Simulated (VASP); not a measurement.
# Hf36N (a cell with a defect) in VASP: further runs

Runs on Hf36N (a cell with a defect). Level: PBE. Tasks: single point.

All numbers are computed with VASP 6.6.1; they aren't measurements. Logs are shortened: lines on timing, memory, paths and dates and some standing lists are left out, and cuts for length are marked.

## (1) The cell of the first run

The cell holds a defect, 37 atoms: a = 9.617 Å, b = 9.617 Å, c = 10.122 Å, α = 90.00°, β = 90.00°, γ = 120.00°.

## (2) Single point, PBE

File INCAR:

```
PREC = Accurate ; ENCUT = 520
EDIFF = 1E-6 ; ISMEAR = 1
SIGMA = 0.1 ; LREAL = Auto
LASPH = True ; NELM = 80
ALGO = Normal ; ISIF = 2
LWAVE = False ; LCHARG = True
GGA = PE ; LELF = True
LVHAR = True ; NBANDS = 206
LUSENCCL = False
```

File KPOINTS:

```
regular mesh
0
Gamma
  2 2 2
```

File POSCAR:

```
Hf36N
1.0
    9.6169400392      0.0000000000      0.0000000000
   -4.8084700196      8.3285143807      0.0000000000
    0.0000000000      0.0000000000     10.1215442000
Hf N
36 1
Direct
    0.1097235870      0.2211858591      0.1248661901
    0.2228042213      0.1130942375      0.3738558901
    0.1131437623      0.2228613125      0.6270041081
    0.2210048162      0.1094443098      0.8759040639
    0.1097152971      0.5553005960      0.1262324102
    0.2227673795      0.4422796391      0.3738798501
    0.1098164016      0.5555971712      0.6274317952
    0.2210414799      0.4441531116      0.8759183721
    0.1096777163      0.8870632307      0.1261583668
    0.2209544632      0.7767763557      0.3750325836
    0.1097603627      0.8867706807      0.6273712463
    0.2218655007      0.7772367857      0.8759131741
    0.4440831796      0.2209754797      0.1248219523
    0.5554503719      0.1097126290      0.3734639579
    0.4423875958      0.2229580094      0.6269331196
    0.5553835505      0.1098292561      0.8745767690
    0.4440266744      0.5557748810      0.1248088236
    0.5519190479      0.4423279286      0.3736994027
    0.4424230221      0.5520162670      0.6269155240
    0.5555439018      0.4441020057      0.8759588641
    0.4434030935      0.8880958136      0.1249636168
    0.5554266783      0.7783674823      0.3733870159
    0.4441785148      0.8883939953      0.6257233186
    0.5553841979      0.7781913568      0.8745672144
    0.7771703180      0.2219557768      0.1250117379
    0.8868554151      0.1097569502      0.3733330345
    0.7768742763      0.2208946709      0.6256841001
    0.8870111745      0.1098705150      0.8747349814
    0.7782798132      0.5555422396      0.1260708010
    0.8883518924      0.4443411668      0.3751685167
    0.7782640011      0.5554517472      0.6273586195
    0.8879176688      0.4433696792      0.8758040235
    0.7771671549      0.8879096080      0.1249419767
    0.8883609014      0.7767458430      0.3751207923
    0.7768260432      0.8885736711      0.6256357154
    0.8878956348      0.7772680369      0.8757257615
    0.3325684898      0.3325839163      0.5003702388
```

Potentials or basis: VASP PAW PBE potentials, release 64 (Hf_pv, N).

Command:

```sh
$ cat potpaw_PBE.64/Hf_pv/POTCAR potpaw_PBE.64/N/POTCAR > POTCAR
$ mpirun -np 1 vasp_std > vasp.out
```

OUTCAR:

```text
PREC = Accurate
   ENCUT = 520
   EDIFF = 1E-6
   ISMEAR = 1
   LREAL = Auto
   LASPH = True
   NELM = 80
   ISIF = 2
   GGA = PE

 ion  position               nearest neighbor table
   1  0.110  0.221  0.125-   6 3.12   2 3.12  26 3.13   8 3.13   4 3.13  28 3.14  33 3.20  25 3.20
                             9 3.21   5 3.21  17 3.22  13 3.22
   2  0.223  0.113  0.374-  37 2.23   1 3.12  13 3.12   9 3.14   3 3.15  15 3.15  18 3.17   6 3.17
                            11 3.18  26 3.21  14 3.22  10 3.23  34 3.23
   3  0.113  0.223  0.627-  37 2.23   4 3.12   8 3.12  28 3.14   6 3.15   2 3.15  15 3.17  19 3.17
                            26 3.18  11 3.22   7 3.22  27 3.22  35 3.22
   4  0.221  0.109  0.876-   3 3.12  15 3.12  11 3.13  13 3.13   1 3.13   9 3.14  12 3.20  36 3.20
                            16 3.21  28 3.21  20 3.22   8 3.22
   5  0.110  0.555  0.126-  10 3.12  30 3.12   6 3.13  12 3.14  32 3.14   8 3.14  29 3.19   9 3.19
                            25 3.20  21 3.20  17 3.21   1 3.21
   6  0.223  0.442  0.374-  37 2.23   1 3.12  17 3.12   5 3.13   3 3.15  19 3.15  18 3.17   2 3.17
                             7 3.18  26 3.21  22 3.22  10 3.23  30 3.23
   7  0.110  0.556  0.627-  12 3.12  32 3.12   8 3.12  10 3.15  30 3.15   6 3.18  11 3.19  31 3.19
                            23 3.21  27 3.21  19 3.22   3 3.22
   8  0.221  0.444  0.876-   3 3.12  19 3.12   7 3.12  17 3.13   1 3.13   5 3.14  12 3.20  32 3.20
                            28 3.21  24 3.21  20 3.22   4 3.22
   9  0.110  0.887  0.126-  34 3.12  10 3.12   2 3.14  12 3.14  36 3.14   4 3.14  29 3.19   5 3.19
[... 40 lines left out ...]
                            33 3.20  25 3.20  17 3.22  13 3.22
  30  0.888  0.444  0.375-   5 3.12  29 3.12  25 3.14  27 3.15  31 3.15   7 3.15  34 3.20  10 3.20
                            14 3.21  26 3.21  18 3.23   6 3.23
  31  0.778  0.555  0.627-  36 3.12  32 3.12  20 3.13  30 3.15  34 3.15  18 3.19  11 3.19   7 3.19
                            35 3.21  27 3.21  19 3.21  15 3.21
  32  0.888  0.443  0.876-  31 3.12   7 3.12  25 3.12  29 3.14   5 3.14  27 3.14   8 3.20  20 3.20
                            16 3.20  28 3.20  12 3.21  36 3.21
  33  0.777  0.888  0.125-  22 3.12  26 3.12  36 3.12  28 3.14  24 3.14  34 3.14  17 3.20   1 3.20
                            29 3.20   9 3.20  21 3.21  25 3.21
  34  0.888  0.777  0.375-   9 3.12  29 3.12  33 3.14  35 3.14  31 3.15  11 3.15  30 3.20  10 3.20
                            22 3.21  26 3.21   2 3.23  18 3.23
  35  0.777  0.889  0.626-  24 3.12  28 3.12  36 3.14  34 3.14  26 3.15  22 3.15  27 3.20  23 3.20
                            11 3.21  31 3.21   3 3.22  19 3.23
  36  0.888  0.777  0.876-  31 3.12  11 3.12  33 3.12  29 3.14   9 3.14  35 3.14   4 3.20  20 3.20
                            24 3.20  28 3.20  32 3.21  12 3.21
  37  0.333  0.333  0.500-  19 2.23   6 2.23  18 2.23  15 2.23   2 2.23   3 2.23

  LATTYP: Found a hexagonal cell.
 ALAT       =     9.6169400392
 C/A-ratio  =     1.0524703449

  Lattice vectors:

 A1 = (   9.6169400392,   0.0000000000,   0.0000000000)
 A2 = (  -4.8084700196,   8.3285143807,   0.0000000000)
 A3 = (   0.0000000000,   0.0000000000,  10.1215442000)

Analysis of symmetry for initial positions (statically):
=====================================================================
 Subroutine PRICEL returns:
 Original cell was already a primitive cell.

 Routine SETGRP: Setting up the symmetry group for a
 hexagonal supercell.

 Subroutine GETGRP returns: Found  1 space group operations
 (whereof  1 operations were pure point group operations)
 out of a pool of 24 trial point group operations.

The static configuration has the point symmetry C_1 .

Analysis of symmetry for dynamics (positions and initial velocities):
=====================================================================
 Subroutine PRICEL returns:
 Original cell was already a primitive cell.

 Routine SETGRP: Setting up the symmetry group for a
 hexagonal supercell.

 Subroutine GETGRP returns: Found  1 space group operations
 (whereof  1 operations were pure point group operations)
 out of a pool of 24 trial point group operations.

The dynamic configuration has the point symmetry C_1 .

 Subroutine INISYM returns: Found  1 space group operations
 (whereof  1 operations are pure point group operations),
 and found     1 'primitive' translations

----------------------------------------------------------------------------------------

                                     Primitive cell

  volume of cell :     810.6833

  direct lattice vectors                    reciprocal lattice vectors
     9.616940039  0.000000000  0.000000000     0.103983179  0.060034717 -0.000000000
    -4.808470020  8.328514381  0.000000000     0.000000000  0.120069433  0.000000000
     0.000000000  0.000000000 10.121544200     0.000000000 -0.000000000  0.098799154

  length of vectors
     9.616940039  9.616940039 10.121544200     0.120069433  0.120069433  0.098799154

  position of ions in fractional coordinates (direct lattice)
     0.109723587  0.221185859  0.124866190
     0.222804221  0.113094238  0.373855890
     0.113143762  0.222861313  0.627004108
     0.221004816  0.109444310  0.875904064
     0.109715297  0.555300596  0.126232410
     0.222767379  0.442279639  0.373879850
[... 29 lines left out ...]
     0.887895635  0.777268037  0.875725761
     0.332568490  0.332583916  0.500370239

  ion indices of the primitive-cell ions
   primitive index   ion index
                 1           1
                 2           2
                 3           3
                 4           4
                 5           5
                 6           6
[... 29 lines left out ...]
                36          36
                37          37

----------------------------------------------------------------------------------------

 KPOINTS: regular mesh

Automatic generation of k-mesh.
 Grid dimensions read from file:
 generate k-points for:    2    2    2

 Generating k-lattice:

  Cartesian coordinates                     Fractional coordinates (reciprocal lattice)
     0.051991590  0.030017358 -0.000000000     0.500000000 -0.000000000  0.000000000
     0.000000000  0.060034717  0.000000000     0.000000000  0.500000000  0.000000000
     0.000000000 -0.000000000  0.049399577     0.000000000  0.000000000  0.500000000

  Length of vectors
     0.060034717  0.060034717  0.049399577

  Shift w.r.t. Gamma in fractional coordinates (k-lattice)
     0.000000000  0.000000000  0.000000000

 Subroutine IBZKPT returns following result:
 ===========================================

 Found      8 irreducible k-points:

 Following reciprocal coordinates:
            Coordinates               Weight
  0.000000  0.000000  0.000000      1.000000
  0.500000  0.000000  0.000000      1.000000
  0.000000  0.500000  0.000000      1.000000
  0.500000  0.500000  0.000000      1.000000
  0.000000  0.000000  0.500000      1.000000
  0.500000  0.000000  0.500000      1.000000
  0.000000  0.500000  0.500000      1.000000
  0.500000  0.500000  0.500000      1.000000
   k-points           NKPTS =      8   k-points in BZ     NKDIM =      8   number of bands    NBANDS=    206
   number of dos      NEDOS =    301   number of ions     NIONS =     37
   total plane-waves  NPLWV = 414720
   dimension x,y,z NGX =    72 NGY =   72 NGZ =   80
   dimension x,y,z NGXF=   144 NGYF=  144 NGZF=  160
   ions per type =              36   1
   NGX,Y,Z   is equivalent  to a cutoff of  12.45, 12.45, 13.14 a.u.
   NGXF,Y,Z  is equivalent  to a cutoff of  24.89, 24.89, 26.28 a.u.
 SYSTEM =  unknown system
   PREC   = accura    normal or accurate (medium, high low for compatibility)
   ISTART =      0    job   : 0-new  1-cont  2-samecut
   ICHARG =      2    charge: 1-file 2-atom 10-const
   ISPIN  =      1    spin polarized calculation?
   LNONCOLLINEAR =      F non collinear calculations
   LSORBIT =      F    spin-orbit coupling
   LASPH  =      T    aspherical Exc in radial PAW
   ENCUT  =  520.0 eV  38.22 Ry    6.18 a.u.  17.88 17.88 18.82*2*pi/ulx,y,z
   NELM   =     80;   NELMIN=  2; NELMDL= -5     # of ELM steps
   EDIFF  = 0.1E-05   stopping-criterion for ELM
   LREAL  =      T    real-space projection
   EDIFFG = 0.1E-04   stopping-criterion for IOM
   NSW    =      0    number of steps for IOM
   IBRION =     -1    ionic relax: 0-MD 1-quasi-New 2-CG
   NFREE  =      0    steps in history (QN), initial steepest desc. (CG)
   ISIF   =      2    stress and relaxation
   ISYM   =      2    0-nonsym 1-usesym 2-fastsym
   POTIM  = 0.5000    time-step for ionic-motion
   TEBEG  =    0.0;   TEEND  =   0.0 temperature during run
   PSTRESS=    0.0 pullay stress
   NELECT =     365.0000    total number of electrons
   NUPDOWN=      -1.0000    fix difference up-down
   EMIN   =  10.00;   EMAX   =-10.00  energy-range for DOS
   EFERMI =   0.00;   METHOD = LEGACY
   ISMEAR =     1;   SIGMA  =   0.10  broadening in eV -4-tet -1-fermi 0-gaus
   EFERMI_NEDOS =   21; number of points for ismear=-14 and -15
   IALGO  =     38    algorithm
   IMIX   =      4    mixing-type and parameters
     AMIX     =   0.40;   BMIX     =  1.00
     AMIX_MAG =   1.60;   BMIX_MAG =  1.00
  volume/ion in A,a.u.               =      21.91       147.86
  Fermi-wavevector in a.u.,A,eV,Ry     =   1.254745  2.371124 21.420799  1.574384
  Thomas-Fermi vector in A             =   2.388535
   LORBIT       =      0    0 simple, 1 ext, 2 COOP (PROOUT), +10 PAW based schemes
   GGA     = PE    functional components
   LHFCALC =     F    Hartree Fock is set to
   AEXX    =    0.0000 exact exchange contribution
   IVDW    =     0    specifies the selected vdW correction
   LEPSILON=     F    determine dielectric tensor
   LRPA    =     F    only Hartree local field effects (RPA)
 non-spin polarized calculation
 Methfessel and Paxton  Order N= 1 SIGMA  =   0.10
  energy-cutoff  :      520.00
  volume of cell :      810.68
 maximum number of plane-waves:     21890
 NGX is ok and might be reduce to    72

 number of electron     365.0000053 magnetization

 Free energy of the ion-electron system (eV)
  ---------------------------------------------------
  ext. energy  EPLUGINS =         0.00000000
  ---------------------------------------------------
  free energy    TOTEN  =      -369.18941336 eV

  energy without entropy =     -369.11851617  energy(sigma->0) =     -369.16578096

 E-fermi :   4.9847     XC(G=0): -11.2984

 val. band max:        4.9833485228   @ k =   0.5000   0.5000   0.0000
 cond. band min:       4.9898498672   @ k =   0.0000   0.0000   0.5000
 fundamental gap:      0.0065013443
 Fermi energy:         4.9847159712

 k-point     1 :       0.0000    0.0000    0.0000
  band No.  band energies     occupation
      1     -26.1359      2.00000
      2     -25.9825      2.00000
      3     -25.9402      2.00000
      4     -25.9402      2.00000
      5     -25.9380      2.00000
      6     -25.9372      2.00000
[... 1565 lines left out ...]
    193       5.4346     -0.00000
    194       5.4354     -0.00000
 [bands above 194 left out]

------------------------ aborting loop because EDIFF is reached ----------------------------------------

  FORCE on cell =-STRESS in cart. coord.  units (eV):
  Direction    XX          YY          ZZ          XY          YZ          ZX
  --------------------------------------------------------------------------------------
  -------------------------------------------------------------------------------------
  Total       -1.2847746     -1.2497840      5.7686730     -0.0350997     -0.0068085     -0.0110039
  in kB       -2.5391380     -2.4699851     11.4007987     -0.0693685     -0.0134557     -0.0217473
  external PRESSURE =       2.1305585 kB  Pullay stress =       0.0000000 kB

 VOLUME and BASIS-vectors are now :
 -----------------------------------------------------------------------------
  energy-cutoff  :      520.00
  volume of cell :      810.68
      direct lattice vectors                 reciprocal lattice vectors
     9.616940039  0.000000000  0.000000000     0.103983179  0.060034717 -0.000000000
    -4.808470020  8.328514381  0.000000000     0.000000000  0.120069433  0.000000000
     0.000000000  0.000000000 10.121544200     0.000000000 -0.000000000  0.098799154

 POSITION                                       TOTAL-FORCE (eV/Angst)
 -----------------------------------------------------------------------------------
     -0.00836      1.84215      1.26384        -0.000817      0.000437      0.001433
      1.59888      0.94191      3.78400         0.000149      0.060795      0.036043
      0.01647      1.85610      6.34625         0.052840      0.029169     -0.038308
      1.59913      0.91151      8.86550         0.000114      0.004193     -0.000848
     -1.61502      4.62483      1.27767        -0.001738      0.001094     -0.002951
      0.01565      3.68353      3.78424         0.051985     -0.029567      0.035378
[... 29 lines left out ...]
      4.80137      6.47349      8.86370         0.000897     -0.000087     -0.001326
      1.59907      2.76993      5.06452        -0.001141     -0.001384      0.000065
 -----------------------------------------------------------------------------------
    total drift:                                0.002934      0.004351      0.013864

  FREE ENERGIE OF THE ION-ELECTRON SYSTEM (eV)
  ---------------------------------------------------
  free  energy   TOTEN  =      -369.1894133626 eV

  energy  without entropy=     -369.1185161662  energy(sigma->0) =     -369.16578096
```

Run time: 7.7 min. Hardware: 1 × NVIDIA H100 80GB with 1 thread of AMD EPYC 7R13 (Zen 3), shared host; peak memory 2.1 GiB.

What came out:

```yaml
Free_energy: -369.1894 eV
Pressure: 0.2 GPa
Largest_force: 0.071 eV/Å
Band_gap_on_the_k_mesh: zero (an odd number of electrons rules out a gap without spin polarisation)
```

Forces on the atoms (eV/Å):
```
Hf  -0.001  0.000  0.001
Hf   0.000  0.061  0.036
Hf   0.053  0.029 -0.038
Hf   0.000  0.004 -0.001
Hf  -0.002  0.001 -0.003
Hf   0.052 -0.030  0.035
Hf  -0.004  0.000  0.007
Hf   0.001 -0.001 -0.002
Hf   0.002 -0.002  0.000
Hf  -0.001  0.001 -0.004
Hf   0.000 -0.002  0.008
Hf  -0.002 -0.001 -0.002
Hf  -0.002  0.001  0.003
Hf   0.002 -0.001 -0.009
Hf  -0.052  0.029 -0.037
Hf   0.003  0.000  0.001
Hf   0.001 -0.002  0.004
Hf  -0.048 -0.032  0.036
Hf  -0.004 -0.057 -0.035
Hf   0.000 -0.001 -0.001
Hf   0.001 -0.001  0.002
Hf  -0.001  0.004 -0.007
Hf   0.001  0.000  0.003
Hf  -0.001  0.003  0.001
Hf   0.000  0.001  0.001
Hf  -0.002 -0.001 -0.009
Hf  -0.002  0.002  0.007
Hf  -0.002 -0.003 -0.002
Hf   0.001 -0.002  0.004
Hf   0.002 -0.002 -0.007
Hf   0.002  0.000  0.008
Hf   0.001 -0.002 -0.003
Hf   0.001  0.001  0.003
Hf   0.000  0.001 -0.006
Hf   0.000  0.000  0.007
Hf   0.001  0.000 -0.001
N   -0.001 -0.001  0.000
```

Caveat: the k points lie up to 0.38 Å⁻¹ apart, too coarse for converged energies and pressures of a metal; spin-orbit coupling is left out, which moves the levels of the heavy elements.

(Part 1 of 3 ends here.)
